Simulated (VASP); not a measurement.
Crystal: CaS (Oldhamite).

```
CELL_PARAMETERS angstrom
0.00000 2.86183 2.86183
2.86183 0.00000 2.86183
2.86183 2.86183 0.00000
ATOMIC_POSITIONS crystal
Ca 0.00000 0.00000 0.00000
S 0.50000 0.50000 0.50000
```

This cell differs from its parent crystal: volume scaled by 1.02.

Base run:

* Program: VASP 6.6.1
* Functional: PBE
* Potentials or basis: VASP PAW PBE potentials, release 64 (Ca_sv, S)
* Cutoff: 500 eV
* k mesh: 8 × 8 × 8
* Occupations: fermi-dirac, width 0.05 eV
* Spin: no spin polarisation

Its results: band gap on the k mesh 2.39 eV, indirect (least direct gap 3.19 eV); pressure -0.2 GPa.

Problem. The run is repeated on the same cell with these changes: functional from PBE to PBEsol. What comes out?

Solution. Band gap on the k mesh 2.27 eV, indirect (least direct gap 3.08 eV); pressure -2.5 GPa.

PBEsol binds more tightly than PBE, so the same cell stands under less pressure.

Caveats: the PAW data sets were made with another functional, which shifts forces and pressure a little (some runs).

A k mesh can miss the band edges.

Wall times with 2 atoms in the input: PBE single point, 9.4 s on one MPI rank of Intel Xeon 6975P-C (Granite Rapids); PBEsol single point, 23 s on one MPI rank of Intel Xeon Platinum 8375C (Ice Lake). Launch command: `mpirun -np 1 vasp_std > vasp.out`. Each time covers all that its run computed. The hosts were shared, so the times are rough.
